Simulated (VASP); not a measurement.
Wanted: the native input for a VASP 6.6.1 run.

```
Task                   : single point
Functional             : PBE
Dispersion             : D3(BJ)
Potentials or basis    : VASP PAW PBE potentials, release 64 (Se, Mo_sv)
Cutoff                 : 400 eV
k mesh                 : 9 × 9 × 1
Occupations            : gaussian, width 0.02 eV
Spin                   : no spin polarisation
Dipole correction      : yes
Further INCAR settings : ALGO = Normal; EDIFF = 1e-06; NBANDS = 20; NELMDL = -8
```

The structure of MoSe2 lies in POSCAR:

```
MoSe2
1.0
    3.3260000000      0.0000000000      0.0000000000
   -1.6630000000      2.8804004930      0.0000000000
    0.0000000000      0.0000000000     32.6832869434
Se Mo
2 1
Direct
    0.3333333333      0.6666666667      0.4469645365
    0.3333333333      0.6666666667      0.5530126218
    0.0000000000      0.0000000000      0.4999876162
```

The input as run:

INCAR

```
SYSTEM = MoSe2
PREC = Accurate
ENCUT = 400
EDIFF = 1E-6
ISMEAR = 0
SIGMA = 0.02
LREAL = .FALSE.
LASPH = .TRUE.
NELM = 120
ALGO = Normal
ISIF = 2
LWAVE = .FALSE.
LCHARG = .FALSE.
LDIPOL = .TRUE.
IDIPOL = 3
DIPOL = 0.5 0.5 0.500
GGA = PE
IVDW = 12
NBANDS = 20
GGA_COMPAT = .FALSE.
NELMDL = -8
```

KPOINTS

```
regular mesh
0
G
  9 9 1
  0 0 0
```

Potentials or basis: VASP PAW PBE potentials, release 64 (Se, Mo_sv).

The run is started by

```console
$ cat potpaw_PBE.64/Se/POTCAR potpaw_PBE.64/Mo_sv/POTCAR > POTCAR
$ mpirun -np 1 vasp_std > vasp.out
```

It gave:

```
Largest force              : 1.051 eV/Å
Band gap on the k mesh     : 1.46 eV (least direct gap 1.50 eV)
Dispersion energy per atom : -0.334 eV
```

Run time: 64 s on 1 thread of Intel(R) Xeon(R) Platinum 8559C (Emerald Rapids), with other jobs on the host, peak memory 0.36 GiB.
